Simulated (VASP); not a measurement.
Set up this calculation in VASP 6.6.1, as the native input.

| Item | Value |
| --- | --- |
| Task | single point |
| Functional | PBE |
| Dispersion | D3(BJ) |
| Potentials or basis | VASP PAW PBE potentials, release 64 (W_sv, Si) |
| Cutoff | 520 eV |
| k mesh | 6 × 6 × 1 |
| Occupations | gaussian, width 0.1 eV |
| Spin | no spin polarisation |
| Dipole correction | yes |
| Further INCAR settings | ALGO = Normal; EDIFF = 1e-06; NBANDS = 53 |

The structure of SiW6 lies in POSCAR:

```
SiW6
1.0
    4.4682526257      0.0000000000      0.0000000000
   -2.2341263128      3.8696202844      0.0000000000
    0.0000000000      0.0000000000     21.6259061357
W Si
6 1
Direct
    0.6666666667      0.3333333333      0.1849633479
    0.3333333333      0.6666666667      0.2271386095
    0.0000000000      0.0000000000      0.2693138710
    0.6666666667      0.3333333333      0.3085097946
    0.3333333333      0.6666666667      0.3483008428
    0.0000000000      0.0000000000      0.3849968683
    0.0000000000      0.2222222222      0.5005989607
```

One way to write it, as run:

INCAR

```
SYSTEM = SiW6
  ALGO = Normal
  DIPOL = 0.5 0.5 0.318
  EDIFF = 1E-6
  ENCUT = 520
  GGA = PE
  IDIPOL = 3
  ISIF = 2
  ISMEAR = 0
  IVDW = 12
  LASPH = .TRUE.
  LCHARG = .TRUE.
  LDIPOL = .TRUE.
  LELF = .TRUE.
  LREAL = .FALSE.
  LVACPOTAV = .TRUE.
  LVHAR = .TRUE.
  LWAVE = .FALSE.
  NBANDS = 53
  NELM = 80
  PREC = Accurate
  SIGMA = 0.1
```

KPOINTS

```
k-points
0
G
  6 6 1
  0 0 0
```

Potentials or basis: VASP PAW PBE potentials, release 64 (W_sv, Si).

Run with:

```sh
$ cat potpaw_PBE.64/W_sv/POTCAR potpaw_PBE.64/Si/POTCAR > POTCAR
$ mpirun -np 1 vasp_std > vasp.out
```

Results of the run:

```yaml
Largest_force: 2.326 eV/Å
Band_gap_on_the_k_mesh: zero (bands 44 and 45 overlap by 0.30 eV)
Dispersion_energy_per_atom: -0.408 eV
```

Caveat: spin-orbit coupling is left out, which moves the levels of the heavy elements.

It took 15 min on 1 thread of Intel(R) Xeon(R) Platinum 8259CL CPU @ 2.50GHz (Skylake/Cascade Lake), with other jobs on the host, peak memory 0.67 GiB.
